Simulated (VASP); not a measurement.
# SiO2 (P4_32_12) in VASP: single point with r2SCAN

Aim: the single point of SiO2 with r2SCAN.

Everything below comes from runs of VASP 6.6.1. Logs are shortened: lines on timing, memory, paths and dates and some standing lists are left out, and cuts for length are marked.

### Step 1. The cell of the first run

It takes space group P4_32_12 (No. 96, tetragonal). The conventional cell has a = 4.983 Å, b = 4.983 Å, c = 6.920 Å, α = 90.00°, β = 90.00°, γ = 90.00°. Si (site symmetry 2) has 4 O at 1.61 Å within 2.1 Å. Within 2.1 Å of O (site symmetry 1) lie 2 Si at 1.61 Å.

### Step 2. Single point, r2SCAN

POSCAR

```
SiO2
1.0
    4.9833800446      0.0000000000      0.0000000000
    0.0000000000      4.9833800446      0.0000000000
    0.0000000000      0.0000000000      6.9195427054
Si O
4 8
Direct
    0.8020607781      0.8020607781      0.5000000000
    0.6979392219      0.3020607781      0.2500000000
    0.1979392219      0.1979392219      0.0000000000
    0.3020607781      0.6979392219      0.7500000000
    0.2616871681      0.3915244035      0.8189055390
    0.1084755965      0.7616871681      0.5689055390
    0.7383128319      0.6084755965      0.3189055390
    0.8915244035      0.2383128319      0.0689055390
    0.7616871681      0.1084755965      0.4310944610
    0.6084755965      0.7383128319      0.6810944610
    0.2383128319      0.8915244035      0.9310944610
    0.3915244035      0.2616871681      0.1810944610
```

INCAR.step1

```
  PREC = Accurate
  ENCUT = 660
  ISMEAR = 0
  SIGMA = 0.05
  LREAL = F
  LASPH = T
  NELM = 120
  NBANDS = 44
  GGA = PE
  ALGO = Normal
  EDIFF = 1E-5
  LWAVE = T
  LCHARG = F
  GGA_COMPAT = F
```

INCAR.step2

```
  PREC = Accurate
  ENCUT = 660
  EDIFF = 1E-6
  ISMEAR = 0
  SIGMA = 0.05
  LREAL = F
  LASPH = T
  NELM = 120
  ALGO = Normal
  ISIF = 2
  LWAVE = F
  LCHARG = F
  METAGGA = R2SCAN
  LMIXTAU = T
  NBANDS = 44
  ISTART = 1
  GGA_COMPAT = F
```

KPOINTS

```
Automatic mesh
0
Gamma
  4 4 4
```

Potentials or basis: VASP PAW PBE potentials, release 64 (Si, O).

The run is started by

```console
$ cat potpaw_PBE.64/Si/POTCAR potpaw_PBE.64/O/POTCAR > POTCAR
$ cp INCAR.step1 INCAR
$ mpirun -np 1 vasp_std > vasp.out
$ cp INCAR.step2 INCAR
$ mpirun -np 1 vasp_std > vasp.out
```

OUTCAR:

```text
PREC = Accurate
   ENCUT = 660
   EDIFF = 1E-6
   ISMEAR = 0
   LREAL = F
   LASPH = T
   NELM = 120
   ISIF = 2
   METAGGA = R2SCAN
   ISTART = 1

 ion  position               nearest neighbor table
   1  0.802  0.802  0.500-   6 1.61   9 1.61   7 1.61  10 1.61   2 3.08   4 3.08   2 3.08   4 3.08

   2  0.698  0.302  0.250-   7 1.61  12 1.61   9 1.61   8 1.61   1 3.08   3 3.08   1 3.08   3 3.08

   3  0.198  0.198  0.000-   8 1.61  11 1.61   5 1.61  12 1.61   2 3.08   4 3.08   4 3.08   2 3.08

   4  0.302  0.698  0.750-   5 1.61  10 1.61   6 1.61  11 1.61   1 3.08   3 3.08   3 3.08   1 3.08

   5  0.262  0.392  0.819-   4 1.61   3 1.61
   6  0.108  0.762  0.569-   1 1.61   4 1.61
   7  0.738  0.608  0.319-   2 1.61   1 1.61
   8  0.892  0.238  0.069-   3 1.61   2 1.61
   9  0.762  0.108  0.431-   1 1.61   2 1.61
  10  0.608  0.738  0.681-   4 1.61   1 1.61
  11  0.238  0.892  0.931-   3 1.61   4 1.61
  12  0.392  0.262  0.181-   2 1.61   3 1.61

  LATTYP: Found a simple tetragonal cell.
 ALAT       =     4.9833800446
 C/A-ratio  =     1.3885239824

  Lattice vectors:

 A1 = (   4.9833800446,   0.0000000000,   0.0000000000)
 A2 = (   0.0000000000,   4.9833800446,   0.0000000000)
 A3 = (   0.0000000000,   0.0000000000,   6.9195427054)

Analysis of symmetry for initial positions (statically):
=====================================================================
 Subroutine PRICEL returns:
 Original cell was already a primitive cell.

 Routine SETGRP: Setting up the symmetry group for a
 simple tetragonal supercell.

 Subroutine GETGRP returns: Found  8 space group operations
 (whereof  2 operations were pure point group operations)
 out of a pool of 16 trial point group operations.

The static configuration has the point symmetry C_2 .
 The point group associated with its full space group is D_4 .

Analysis of symmetry for dynamics (positions and initial velocities):
=====================================================================
 Subroutine PRICEL returns:
 Original cell was already a primitive cell.

 Routine SETGRP: Setting up the symmetry group for a
 simple tetragonal supercell.

 Subroutine GETGRP returns: Found  8 space group operations
 (whereof  2 operations were pure point group operations)
 out of a pool of 16 trial point group operations.

The dynamic configuration has the point symmetry C_2 .
 The point group associated with its full space group is D_4 .

 Subroutine INISYM returns: Found  8 space group operations
 (whereof  2 operations are pure point group operations),
 and found     1 'primitive' translations

----------------------------------------------------------------------------------------

                                     Primitive cell

  volume of cell :     171.8405

  direct lattice vectors                    reciprocal lattice vectors
     4.983380045  0.000000000  0.000000000     0.200667015  0.000000000  0.000000000
     0.000000000  4.983380045  0.000000000     0.000000000  0.200667015  0.000000000
     0.000000000  0.000000000  6.919542705     0.000000000  0.000000000  0.144518221

  length of vectors
     4.983380045  4.983380045  6.919542705     0.200667015  0.200667015  0.144518221

  position of ions in fractional coordinates (direct lattice)
     0.802060778  0.802060778  0.500000000
     0.697939222  0.302060778  0.250000000
     0.197939222  0.197939222  0.000000000
     0.302060778  0.697939222  0.750000000
     0.261687168  0.391524404  0.818905539
     0.108475596  0.761687168  0.568905539
     0.738312832  0.608475596  0.318905539
     0.891524404  0.238312832  0.068905539
     0.761687168  0.108475596  0.431094461
     0.608475596  0.738312832  0.681094461
     0.238312832  0.891524404  0.931094461
     0.391524404  0.261687168  0.181094461

  ion indices of the primitive-cell ions
   primitive index   ion index
                 1           1
                 2           2
                 3           3
                 4           4
                 5           5
                 6           6
                 7           7
                 8           8
                 9           9
                10          10
                11          11
                12          12

----------------------------------------------------------------------------------------

 KPOINTS: Automatic mesh

Automatic generation of k-mesh.
 Grid dimensions read from file:
 generate k-points for:    4    4    4

 Generating k-lattice:

  Cartesian coordinates                     Fractional coordinates (reciprocal lattice)
     0.050166754  0.000000000  0.000000000     0.250000000  0.000000000  0.000000000
     0.000000000  0.050166754  0.000000000     0.000000000  0.250000000  0.000000000
     0.000000000  0.000000000  0.036129555     0.000000000  0.000000000  0.250000000

  Length of vectors
     0.050166754  0.050166754  0.036129555

  Shift w.r.t. Gamma in fractional coordinates (k-lattice)
     0.000000000  0.000000000  0.000000000

 Subroutine IBZKPT returns following result:
 ===========================================

 Found     18 irreducible k-points:

 Following reciprocal coordinates:
            Coordinates               Weight
  0.000000  0.000000  0.000000      1.000000
  0.250000  0.000000  0.000000      4.000000
  0.500000  0.000000  0.000000      2.000000
  0.250000  0.250000  0.000000      4.000000
  0.500000  0.250000  0.000000      4.000000
  0.500000  0.500000  0.000000      1.000000
[... 10 lines left out ...]
  0.500000  0.250000  0.500000      4.000000
  0.500000  0.500000  0.500000      1.000000
   k-points           NKPTS =     18   k-points in BZ     NKDIM =     18   number of bands    NBANDS=     44
   number of dos      NEDOS =    301   number of ions     NIONS =     12
   total plane-waves  NPLWV = 105840
   dimension x,y,z NGX =    42 NGY =   42 NGZ =   60
   dimension x,y,z NGXF=    84 NGYF=   84 NGZF=  120
   ions per type =               4   8
   NGX,Y,Z   is equivalent  to a cutoff of  14.01, 14.01, 14.42 a.u.
   NGXF,Y,Z  is equivalent  to a cutoff of  28.02, 28.02, 28.83 a.u.
 SYSTEM =  unknown system
   PREC   = accura    normal or accurate (medium, high low for compatibility)
   ISTART =      1    job   : 0-new  1-cont  2-samecut
   ICHARG =      0    charge: 1-file 2-atom 10-const
   ISPIN  =      1    spin polarized calculation?
   LNONCOLLINEAR =      F non collinear calculations
   LSORBIT =      F    spin-orbit coupling
   LASPH  =      T    aspherical Exc in radial PAW
   ENCUT  =  660.0 eV  48.51 Ry    6.96 a.u.  10.44 10.44 14.49*2*pi/ulx,y,z
   NELM   =    120;   NELMIN=  2; NELMDL=  0     # of ELM steps
   EDIFF  = 0.1E-05   stopping-criterion for ELM
   LREAL  =      F    real-space projection
   EDIFFG = 0.1E-04   stopping-criterion for IOM
   NSW    =      0    number of steps for IOM
   IBRION =     -1    ionic relax: 0-MD 1-quasi-New 2-CG
   NFREE  =      0    steps in history (QN), initial steepest desc. (CG)
   ISIF   =      2    stress and relaxation
   ISYM   =      2    0-nonsym 1-usesym 2-fastsym
   POTIM  = 0.5000    time-step for ionic-motion
   TEBEG  =    0.0;   TEEND  =   0.0 temperature during run
   PSTRESS=    0.0 pullay stress
   NELECT =      64.0000    total number of electrons
   NUPDOWN=      -1.0000    fix difference up-down
   EMIN   =  10.00;   EMAX   =-10.00  energy-range for DOS
   EFERMI =   0.00;   METHOD = LEGACY
   ISMEAR =     0;   SIGMA  =   0.05  broadening in eV -4-tet -1-fermi 0-gaus
   EFERMI_NEDOS =   21; number of points for ismear=-14 and -15
   IALGO  =     38    algorithm
   IMIX   =      4    mixing-type and parameters
     AMIX     =   0.40;   BMIX     =  1.00
     AMIX_MAG =   1.60;   BMIX_MAG =  1.00
  volume/ion in A,a.u.               =      14.32        96.64
  Fermi-wavevector in a.u.,A,eV,Ry     =   1.177858  2.225829 18.876043  1.387350
  Thomas-Fermi vector in A             =   2.314197
   LORBIT       =      0    0 simple, 1 ext, 2 COOP (PROOUT), +10 PAW based schemes
   METAGGA = R2SCAN    functional components
   LHFCALC =     F    Hartree Fock is set to
   AEXX    =    0.0000 exact exchange contribution
   IVDW    =     0    specifies the selected vdW correction
   LEPSILON=     F    determine dielectric tensor
   LRPA    =     F    only Hartree local field effects (RPA)
 non-spin polarized calculation
 Gauss-broadening in eV      SIGMA  =   0.05
  energy-cutoff  :      660.00
  volume of cell :      171.84
 maximum number of plane-waves:      6649
 NGX is ok and might be reduce to    42

 number of electron      64.0000030 magnetization

 Free energy of the ion-electron system (eV)
  ---------------------------------------------------
  ext. energy  EPLUGINS =         0.00000000
  ---------------------------------------------------
  free energy    TOTEN  =      -119.22855999 eV

  energy without entropy =     -119.22855999  energy(sigma->0) =     -119.22855999

 E-fermi :  -0.1109     XC(G=0):  -8.8744

 val. band max:       -0.3247915853   @ k =   0.0000   0.0000   0.0000
 cond. band min:       6.0224069156   @ k =   0.0000   0.0000   0.0000
 fundamental gap:      6.3471985010
 Fermi energy:        -0.1109181551

 k-point     1 :       0.0000    0.0000    0.0000
  band No.  band energies     occupation
      1     -20.7716      2.00000
      2     -19.8712      2.00000
      3     -19.8712      2.00000
      4     -18.7385      2.00000
      5     -18.6947      2.00000
      6     -18.6886      2.00000
[... 36 lines left out ...]
     43      11.9879      0.00000
     44      12.2392      0.00000
[... 758 lines left out ...]
      4     -19.8358      2.00000
      5     -18.7528      2.00000
      6     -18.7528      2.00000
[... 36 lines left out ...]
     43      10.9924      0.00000
     44      10.9924      0.00000

------------------------ aborting loop because EDIFF is reached ----------------------------------------

  FORCE on cell =-STRESS in cart. coord.  units (eV):
  Direction    XX          YY          ZZ          XY          YZ          ZX
  --------------------------------------------------------------------------------------
  -------------------------------------------------------------------------------------
  Total       -0.1060747     -0.1060747     -0.1156199      0.0000000      0.0000000     -0.0000000
  in kB       -0.9890016     -0.9890016     -1.0779971      0.0000000      0.0000000     -0.0000000
  external PRESSURE =      -1.0186668 kB  Pullay stress =       0.0000000 kB

 VOLUME and BASIS-vectors are now :
 -----------------------------------------------------------------------------
  energy-cutoff  :      660.00
  volume of cell :      171.84
      direct lattice vectors                 reciprocal lattice vectors
     4.983380045  0.000000000  0.000000000     0.200667015  0.000000000  0.000000000
     0.000000000  4.983380045  0.000000000     0.000000000  0.200667015  0.000000000
     0.000000000  0.000000000  6.919542705     0.000000000  0.000000000  0.144518221

 POSITION                                       TOTAL-FORCE (eV/Angst)
 -----------------------------------------------------------------------------------
      3.99697      3.99697      3.45977         0.020944      0.020944      0.000000
      3.47810      1.50528      1.72989        -0.020944      0.020944     -0.000000
      0.98641      0.98641      0.00000        -0.020944     -0.020944      0.000000
      1.50528      3.47810      5.18966         0.020944     -0.020944      0.000000
      1.30409      1.95111      5.66645        -0.000803      0.003711      0.006974
      0.54058      3.79578      3.93657        -0.003711     -0.000803      0.006974
      3.67929      3.03227      2.20668         0.000803     -0.003711      0.006974
      4.44280      1.18760      0.47679         0.003711      0.000803      0.006974
      3.79578      0.54058      2.98298        -0.000803     -0.003711     -0.006974
      3.03227      3.67929      4.71286        -0.003711      0.000803     -0.006974
      1.18760      4.44280      6.44275         0.000803      0.003711     -0.006974
      1.95111      1.30409      1.25309         0.003711     -0.000803     -0.006974
 -----------------------------------------------------------------------------------
    total drift:                                0.000000     -0.000000      0.000000

  FREE ENERGIE OF THE ION-ELECTRON SYSTEM (eV)
  ---------------------------------------------------
  free  energy   TOTEN  =      -119.2285599933 eV

  energy  without entropy=     -119.2285599933  energy(sigma->0) =     -119.22855999
```

Run time: 11 min. Hardware: 1 thread of Oxide Virtual Turin-like, shared host; peak memory 0.39 GiB.

Results:

```yaml
Free_energy: -119.2286 eV
Pressure: -0.1 GPa
Largest_force: 0.030 eV/Å
Band_gap_on_the_k_mesh: 6.35 eV
```

Forces on the atoms (eV/Å):
```
Si   0.021  0.021  0.000
Si  -0.021  0.021  0.000
Si  -0.021 -0.021  0.000
Si   0.021 -0.021  0.000
O   -0.001  0.004  0.007
O   -0.004 -0.001  0.007
O    0.001 -0.004  0.007
O    0.004  0.001  0.007
O   -0.001 -0.004 -0.007
O   -0.004  0.001 -0.007
O    0.001  0.004 -0.007
O    0.004 -0.001 -0.007
```

Levels at points of the mesh, in eV from the valence-band top:
| k point | band 29 | band 30 | band 31 | band 32 | band 33 | band 34 | band 35 | band 36 |
| --- | --- | --- | --- | --- | --- | --- | --- | --- |
| (0.00, 0.00, 0.00) | -0.69 | -0.31 | -0.31 | 0.00 | 6.35 | 9.63 | 9.63 | 10.11 |
| (0.50, 0.00, 0.00) | -0.65 | -0.65 | -0.50 | -0.50 | 8.46 | 8.46 | 10.04 | 10.04 |
| (0.50, 0.50, 0.00) | -0.60 | -0.60 | -0.54 | -0.54 | 9.45 | 9.45 | 9.63 | 9.63 |
| (0.00, 0.00, 0.50) | -0.54 | -0.54 | -0.40 | -0.40 | 7.63 | 7.63 | 10.33 | 10.33 |
| (0.50, 0.00, 0.50) | -0.94 | -0.94 | -0.18 | -0.18 | 8.90 | 8.90 | 9.60 | 9.60 |
| (0.50, 0.50, 0.50) | -0.62 | -0.62 | -0.62 | -0.62 | 9.98 | 9.98 | 9.98 | 9.98 |

Caveat: the PAW data sets were made with another functional, which shifts forces and pressure a little. A k mesh can miss the band edges.
